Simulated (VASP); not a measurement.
# Ho2O (P4_2/mnm) in VASP: further runs

Runs on Ho2O. Level: PBE. Tasks: single point, relaxation of cell and atoms.

Everything below comes from runs of VASP 6.6.1. Logs are shortened: lines on timing, memory, paths and dates and some standing lists are left out, and cuts for length are marked.

## Step 1: The cell of the first run

It takes space group P4_2/mnm (No. 136, tetragonal). Conventional cell: a = 5.746 Å, b = 5.746 Å, c = 3.518 Å, α = 90.00°, β = 90.00°, γ = 90.00°. Ho (site symmetry m2m) has 3 O at 2.37 to 2.44 Å within 3.1 Å. Within 3.1 Å of O (site symmetry mmm) lie 6 Ho at 2.37 to 2.44 Å.

The cell was generated, and may not be a known phase.

## Step 2: Single point, PBE

File INCAR:

```
PREC = Accurate
ENCUT = 600
EDIFF = 1E-6
ISMEAR = 0
SIGMA = 0.1
LREAL = F
LASPH = T
NELM = 200
ALGO = Normal
ISIF = 2
LWAVE = F
LCHARG = F
GGA = PE
NBANDS = 33
GGA_COMPAT = F
LMAXMIX = 6
```

File KPOINTS:

```
Automatic mesh
0
Gamma
  4 4 6
```

File POSCAR:

```
Ho2O
1.0
    5.7456055152      0.0000000000      0.0000000000
    0.0000000000      5.7456055152      0.0000000000
    0.0000000000      0.0000000000      3.5182631811
Ho O
4 2
Direct
    0.7913510481      0.2086489519      0.0000000000
    0.2086489519      0.7913510481      0.0000000000
    0.2913510481      0.2913510481      0.5000000000
    0.7086489519      0.7086489519      0.5000000000
    0.0000000000      0.0000000000      0.5000000000
    0.5000000000      0.5000000000      0.0000000000
```

Potentials or basis: VASP PAW PBE potentials, release 64 (Ho_3, O), 4f in core.

Command:

```console
$ cat potpaw_PBE.64/Ho_3/POTCAR potpaw_PBE.64/O/POTCAR > POTCAR
$ mpirun -np 1 vasp_std > vasp.out
```

OUTCAR:

```text
PREC = Accurate
   ENCUT = 600
   EDIFF = 1E-6
   ISMEAR = 0
   LREAL = F
   LASPH = T
   NELM = 200
   ISIF = 2
   GGA = PE

 ion  position               nearest neighbor table
   1  0.791  0.209  0.000-   6 2.37   5 2.44   5 2.44   2 3.39   4 3.40   3 3.40   4 3.40   3 3.40
                             4 3.40   4 3.40   3 3.40   3 3.40
   2  0.209  0.791  0.000-   6 2.37   5 2.44   5 2.44   1 3.39   4 3.40   3 3.40   4 3.40   3 3.40
                             3 3.40   3 3.40   4 3.40   4 3.40
   3  0.291  0.291  0.500-   5 2.37   6 2.44   6 2.44   4 3.39   1 3.40   1 3.40   2 3.40   2 3.40
                             2 3.40   2 3.40   1 3.40   1 3.40
   4  0.709  0.709  0.500-   5 2.37   6 2.44   6 2.44   3 3.39   1 3.40   1 3.40   2 3.40   2 3.40
                             1 3.40   1 3.40   2 3.40   2 3.40
   5  0.000  0.000  0.500-   3 2.37   4 2.37   1 2.44   2 2.44   1 2.44   2 2.44
   6  0.500  0.500  0.000-   1 2.37   2 2.37   3 2.44   4 2.44   3 2.44   4 2.44

  LATTYP: Found a simple tetragonal cell.
 ALAT       =     5.7456055152
 C/A-ratio  =     0.6123398433

  Lattice vectors:

 A1 = (   5.7456055152,   0.0000000000,   0.0000000000)
 A2 = (   0.0000000000,   5.7456055152,   0.0000000000)
 A3 = (   0.0000000000,   0.0000000000,   3.5182631811)

Analysis of symmetry for initial positions (statically):
=====================================================================
 Subroutine PRICEL returns:
 Original cell was already a primitive cell.

 Routine SETGRP: Setting up the symmetry group for a
 simple tetragonal supercell.

 Subroutine GETGRP returns: Found 16 space group operations
 (whereof  8 operations were pure point group operations)
 out of a pool of 16 trial point group operations.

The static configuration has the point symmetry D_2h.
 The point group associated with its full space group is D_4h.

Analysis of symmetry for dynamics (positions and initial velocities):
=====================================================================
 Subroutine PRICEL returns:
 Original cell was already a primitive cell.

 Routine SETGRP: Setting up the symmetry group for a
 simple tetragonal supercell.

 Subroutine GETGRP returns: Found 16 space group operations
 (whereof  8 operations were pure point group operations)
 out of a pool of 16 trial point group operations.

The dynamic configuration has the point symmetry D_2h.
 The point group associated with its full space group is D_4h.

 Subroutine INISYM returns: Found 16 space group operations
 (whereof  8 operations are pure point group operations),
 and found     1 'primitive' translations

----------------------------------------------------------------------------------------

                                     Primitive cell

  volume of cell :     116.1448

  direct lattice vectors                    reciprocal lattice vectors
     5.745605515  0.000000000  0.000000000     0.174046060  0.000000000  0.000000000
     0.000000000  5.745605515  0.000000000     0.000000000  0.174046060  0.000000000
     0.000000000  0.000000000  3.518263181     0.000000000  0.000000000  0.284231153

  length of vectors
     5.745605515  5.745605515  3.518263181     0.174046060  0.174046060  0.284231153

  position of ions in fractional coordinates (direct lattice)
     0.791351048  0.208648952  0.000000000
     0.208648952  0.791351048  0.000000000
     0.291351048  0.291351048  0.500000000
     0.708648952  0.708648952  0.500000000
     0.000000000  0.000000000  0.500000000
     0.500000000  0.500000000  0.000000000

  ion indices of the primitive-cell ions
   primitive index   ion index
                 1           1
                 2           2
                 3           3
                 4           4
                 5           5
                 6           6

----------------------------------------------------------------------------------------

 KPOINTS: Automatic mesh

Automatic generation of k-mesh.
 Grid dimensions read from file:
 generate k-points for:    4    4    6

 Generating k-lattice:

  Cartesian coordinates                     Fractional coordinates (reciprocal lattice)
     0.043511515  0.000000000  0.000000000     0.250000000  0.000000000  0.000000000
     0.000000000  0.043511515  0.000000000     0.000000000  0.250000000  0.000000000
     0.000000000  0.000000000  0.047371859     0.000000000  0.000000000  0.166666667

  Length of vectors
     0.043511515  0.043511515  0.047371859

  Shift w.r.t. Gamma in fractional coordinates (k-lattice)
     0.000000000  0.000000000  0.000000000

 Subroutine IBZKPT returns following result:
 ===========================================

 Found     24 irreducible k-points:

 Following reciprocal coordinates:
            Coordinates               Weight
  0.000000  0.000000  0.000000      1.000000
  0.250000  0.000000  0.000000      4.000000
  0.500000  0.000000  0.000000      2.000000
  0.250000  0.250000  0.000000      4.000000
  0.500000  0.250000  0.000000      4.000000
  0.500000  0.500000  0.000000      1.000000
[... 16 lines left out ...]
  0.500000  0.250000  0.500000      4.000000
  0.500000  0.500000  0.500000      1.000000
   k-points           NKPTS =     24   k-points in BZ     NKDIM =     24   number of bands    NBANDS=     33
   number of dos      NEDOS =    301   number of ions     NIONS =      6
   total plane-waves  NPLWV =  64512
   dimension x,y,z NGX =    48 NGY =   48 NGZ =   28
   dimension x,y,z NGXF=    96 NGYF=   96 NGZF=   56
   ions per type =               4   2
   NGX,Y,Z   is equivalent  to a cutoff of  13.89, 13.89, 13.23 a.u.
   NGXF,Y,Z  is equivalent  to a cutoff of  27.78, 27.78, 26.46 a.u.
 SYSTEM =  unknown system
   PREC   = accura    normal or accurate (medium, high low for compatibility)
   ISTART =      0    job   : 0-new  1-cont  2-samecut
   ICHARG =      2    charge: 1-file 2-atom 10-const
   ISPIN  =      1    spin polarized calculation?
   LNONCOLLINEAR =      F non collinear calculations
   LSORBIT =      F    spin-orbit coupling
   LASPH  =      T    aspherical Exc in radial PAW
   ENCUT  =  600.0 eV  44.10 Ry    6.64 a.u.  11.48 11.48  7.03*2*pi/ulx,y,z
   NELM   =    200;   NELMIN=  2; NELMDL= -5     # of ELM steps
   EDIFF  = 0.1E-05   stopping-criterion for ELM
   LREAL  =      F    real-space projection
   EDIFFG = 0.1E-04   stopping-criterion for IOM
   NSW    =      0    number of steps for IOM
   IBRION =     -1    ionic relax: 0-MD 1-quasi-New 2-CG
   NFREE  =      0    steps in history (QN), initial steepest desc. (CG)
   ISIF   =      2    stress and relaxation
   ISYM   =      2    0-nonsym 1-usesym 2-fastsym
   POTIM  = 0.5000    time-step for ionic-motion
   TEBEG  =    0.0;   TEEND  =   0.0 temperature during run
   PSTRESS=    0.0 pullay stress
   NELECT =      48.0000    total number of electrons
   NUPDOWN=      -1.0000    fix difference up-down
   EMIN   =  10.00;   EMAX   =-10.00  energy-range for DOS
   EFERMI =   0.00;   METHOD = LEGACY
   ISMEAR =     0;   SIGMA  =   0.10  broadening in eV -4-tet -1-fermi 0-gaus
   EFERMI_NEDOS =   21; number of points for ismear=-14 and -15
   IALGO  =     38    algorithm
   IMIX   =      4    mixing-type and parameters
     AMIX     =   0.40;   BMIX     =  1.00
     AMIX_MAG =   1.60;   BMIX_MAG =  1.00
  volume/ion in A,a.u.               =      19.36       130.63
  Fermi-wavevector in a.u.,A,eV,Ry     =   1.219425  2.304380 20.231843  1.486999
  Thomas-Fermi vector in A             =   2.354678
   LORBIT       =      0    0 simple, 1 ext, 2 COOP (PROOUT), +10 PAW based schemes
   GGA     = PE    functional components
   LHFCALC =     F    Hartree Fock is set to
   AEXX    =    0.0000 exact exchange contribution
   IVDW    =     0    specifies the selected vdW correction
   LEPSILON=     F    determine dielectric tensor
   LRPA    =     F    only Hartree local field effects (RPA)
 non-spin polarized calculation
 Gauss-broadening in eV      SIGMA  =   0.10
  energy-cutoff  :      600.00
  volume of cell :      116.14
 maximum number of plane-waves:      3912
 NGX is ok and might be reduce to    48
   NGX = 23   NGY = 23   NGZ = 15

 number of electron      48.0000002 magnetization

 Free energy of the ion-electron system (eV)
  ---------------------------------------------------
  ext. energy  EPLUGINS =         0.00000000
  ---------------------------------------------------
  free energy    TOTEN  =       -38.94605825 eV

  energy without entropy =      -38.92043095  energy(sigma->0) =      -38.93324460

 E-fermi :   4.3197     XC(G=0): -10.8236

 val. band max:        4.3167553179   @ k =   0.2500   0.0000   0.0000
 cond. band min:       4.3543399163   @ k =   0.2500   0.0000   0.3333
 fundamental gap:      0.0375845984
 Fermi energy:         4.3196953805

 k-point     1 :       0.0000    0.0000    0.0000
  band No.  band energies     occupation
      1     -20.6023      2.00000
      2     -19.8183      2.00000
      3     -19.7323      2.00000
      4     -19.7323      2.00000
      5     -19.4953      2.00000
      6     -19.2856      2.00000
[... 25 lines left out ...]
     32       7.8336      0.00000
     33       7.8839      0.00000

 k-point     2 :       0.2500    0.0000    0.0000
  band No.  band energies     occupation
      1     -20.4771      2.00000
      2     -19.8588      2.00000
      3     -19.7735      2.00000
      4     -19.6333      2.00000
      5     -19.4624      2.00000
      6     -19.3312      2.00000
[... 25 lines left out ...]
     32       7.6951      0.00000
     33       7.7498      0.00000
[... 754 lines left out ...]
     32       8.8563      0.00000
     33       9.1358      0.00000

 k-point    24 :       0.5000    0.5000    0.5000
  band No.  band energies     occupation
      1     -20.3017      2.00000
      2     -20.3017      2.00000
      3     -19.8901      2.00000
      4     -19.8901      2.00000
      5     -19.3971      2.00000
      6     -19.3971      2.00000
[... 25 lines left out ...]
     32       8.6127      0.00000
     33      10.0374      0.00000

------------------------ aborting loop because EDIFF is reached ----------------------------------------

  FORCE on cell =-STRESS in cart. coord.  units (eV):
  Direction    XX          YY          ZZ          XY          YZ          ZX
  --------------------------------------------------------------------------------------
  -------------------------------------------------------------------------------------
  Total        0.7796224      0.7796224      0.5375374      0.0000000      0.0000000      0.0000000
  in kB       10.7546174     10.7546174      7.4151395      0.0000000      0.0000000      0.0000000
  external PRESSURE =       9.6414581 kB  Pullay stress =       0.0000000 kB

 VOLUME and BASIS-vectors are now :
 -----------------------------------------------------------------------------
  energy-cutoff  :      600.00
  volume of cell :      116.14
      direct lattice vectors                 reciprocal lattice vectors
     5.745605515  0.000000000  0.000000000     0.174046060  0.000000000  0.000000000
     0.000000000  5.745605515  0.000000000     0.000000000  0.174046060  0.000000000
     0.000000000  0.000000000  3.518263181     0.000000000  0.000000000  0.284231153

 POSITION                                       TOTAL-FORCE (eV/Angst)
 -----------------------------------------------------------------------------------
      4.54679      1.19881      0.00000        -0.024989      0.024989     -0.000000
      1.19881      4.54679      0.00000         0.024989     -0.024989     -0.000000
      1.67399      1.67399      1.75913        -0.024989     -0.024989      0.000000
      4.07162      4.07162      1.75913         0.024989      0.024989     -0.000000
      0.00000      0.00000      1.75913         0.000000      0.000000     -0.000000
      2.87280      2.87280      0.00000         0.000000      0.000000     -0.000000
 -----------------------------------------------------------------------------------
    total drift:                                0.000000      0.000000     -0.000000

  FREE ENERGIE OF THE ION-ELECTRON SYSTEM (eV)
  ---------------------------------------------------
  free  energy   TOTEN  =       -38.9460582457 eV

  energy  without entropy=      -38.9204309542  energy(sigma->0) =      -38.93324460
```

It took 1.8 min on 1 thread of Intel Xeon Platinum 8259CL at 2.50GHz (Skylake/Cascade Lake), shared host; peak memory 0.29 GiB.

Results:

- Free energy: -38.9461 eV
- Pressure: 1.0 GPa
- Largest force: 0.035 eV/Å
- Band gap on the k mesh: zero (bands 24 and 25 overlap by 0.41 eV)

Forces on the atoms (eV/Å):
```
Ho  -0.025  0.025  0.000
Ho   0.025 -0.025  0.000
Ho  -0.025 -0.025  0.000
Ho   0.025  0.025  0.000
O    0.000  0.000  0.000
O    0.000  0.000  0.000
```

Stress tensor (GPa, compression positive):
```
1.08 0.00 0.00
0.00 1.08 0.00
0.00 0.00 0.74
```

Caveat: spin-orbit coupling is left out, which moves the levels of the heavy elements; the 4f electrons are frozen in the core, so they carry no moment and show no levels; the run has no spin polarisation.

## Step 3: Relaxation of cell and atoms, PBE

This run uses another cell than the first one, of 22.74 Å³/atom.

File INCAR:

```
SYSTEM = Ho2O
PREC = Accurate ; ENCUT = 600
EDIFF = 1E-7 ; ISMEAR = 0
SIGMA = 0.2 ; LREAL = .FALSE.
LASPH = .TRUE. ; NELM = 200
ALGO = Normal ; ISIF = 3
LWAVE = .FALSE. ; LCHARG = .FALSE.
GGA = PE ; IBRION = 2
NSW = 36 ; EDIFFG = -0.08
GGA_COMPAT = .FALSE. ; NELMIN = 4
LMAXMIX = 6
```

File KPOINTS:

```
regular mesh
0
G
  3 3 4
  0 0 0
```

File POSCAR:

```
Ho2O
1.0
    5.5455695100      0.0000000000      0.0000000000
    0.0000000000      5.5455695100      0.0000000000
    0.0000000000      0.0000000000      4.4361171200
Ho O
4 2
Direct
    0.8156068100      0.1843931900      0.0000000000
    0.1843931900      0.8156068100      0.0000000000
    0.3156068100      0.3156068100      0.5000000000
    0.6843931900      0.6843931900      0.5000000000
    0.0000000000      0.0000000000      0.5000000000
    0.5000000000      0.5000000000      0.0000000000
```

Potentials or basis: VASP PAW PBE potentials, release 64 (Ho_3, O), 4f in core.

Command:

```console
$ cat potpaw_PBE.64/Ho_3/POTCAR potpaw_PBE.64/O/POTCAR > POTCAR
$ mpirun -np 1 vasp_std > vasp.out
```

It took 2.4 min on 1 thread of Intel Xeon 6975P-C (Granite Rapids), shared host; peak memory 0.31 GiB.

The run converged. Its results:

| Property | Result |
| --- | --- |
| Free energy | -39.0588 eV |
| Relaxed volume | 19.54 Å³/atom |
| Relaxed cell | a = 5.770 Å, b = 5.770 Å, c = 3.522 Å, α = 90.00°, β = 90.00°, γ = 90.00° |
| Space group after relaxing (to 0.1 Å) | P4_2/mnm (No. 136) |
| Energy gained by relaxing | 587.2 meV/atom |
| Ionic steps | 6 |
| Pressure after relaxing | 0.0 GPa |
| Largest force after relaxing | 0.076 eV/Å |
| Band gap on the k mesh | zero (bands 24 and 25 overlap by 0.45 eV) |

Forces in eV/Å, atoms in the order of the input:
```
Ho  -0.053  0.053  0.000
Ho   0.053 -0.053  0.000
Ho  -0.053 -0.053  0.000
Ho   0.053  0.053  0.000
O    0.000  0.000  0.000
O    0.000  0.000  0.000
```

Stress tensor (GPa, compression positive):
```
-0.15  0.00  0.00
 0.00 -0.15  0.00
 0.00  0.00  0.24
```

The path:
```
step  energy change (eV)  largest force (eV/Å)  pressure (GPa)  volume (Å³)
   1              0.0000                2.4627           -8.42       136.43
   2             -3.1497                0.6963            3.89       112.93
   3             -3.2105                0.5492            6.62       110.15
   4             -3.5010                0.0436           -2.08       120.12
   5             -3.5175                0.1292           -0.66       118.12
   6             -3.5230                0.0755           -0.02       117.24
```

Final structure:
```yaml
crystal:
  lattice:
    - [5.76959, 0.00000, 0.00000]
    - [0.00000, 5.76959, 0.00000]
    - [0.00000, 0.00000, 3.52188]
  atoms:
    - { symbol: Ho, position: [0.79322, 0.20678, 0.00000] }
    - { symbol: Ho, position: [0.20678, 0.79322, 0.00000] }
    - { symbol: Ho, position: [0.29322, 0.29322, 0.50000] }
    - { symbol: Ho, position: [0.70678, 0.70678, 0.50000] }
    - { symbol: O, position: [0.00000, 0.00000, 0.50000] }
    - { symbol: O, position: [0.50000, 0.50000, 0.00000] }
```

Levels at points of the mesh, in eV from the Fermi level:
| k point | band 21 | band 22 | band 23 | band 24 | band 25 | band 26 | band 27 | band 28 |
| --- | --- | --- | --- | --- | --- | --- | --- | --- |
| (0.00, 0.00, 0.00) | -3.96 | -1.15 | 0.24 | 0.24 | 0.58 | 1.30 | 1.62 | 1.72 |
| (0.00, 0.00, 0.50) | -0.86 | -0.86 | -0.30 | -0.30 | -0.21 | -0.21 | 2.19 | 2.19 |

Caveat: the k points lie up to 0.45 Å⁻¹ apart in the final cell; a cell axis changed by over 15 % at a fixed basis, so the end point is rough; spin-orbit coupling is left out, which moves the levels of the heavy elements; the 4f electrons are frozen in the core, so they carry no moment and show no levels; the run has no spin polarisation; the relaxation stopped at a loose force limit of 0.08 eV/Å, so its end isn't a converged minimum. Spin polarisation is off, so any magnetic state and its effect on volume and gap are missing.

The gap in the log of VASP goes by the Fermi energy; the results here count the filled bands.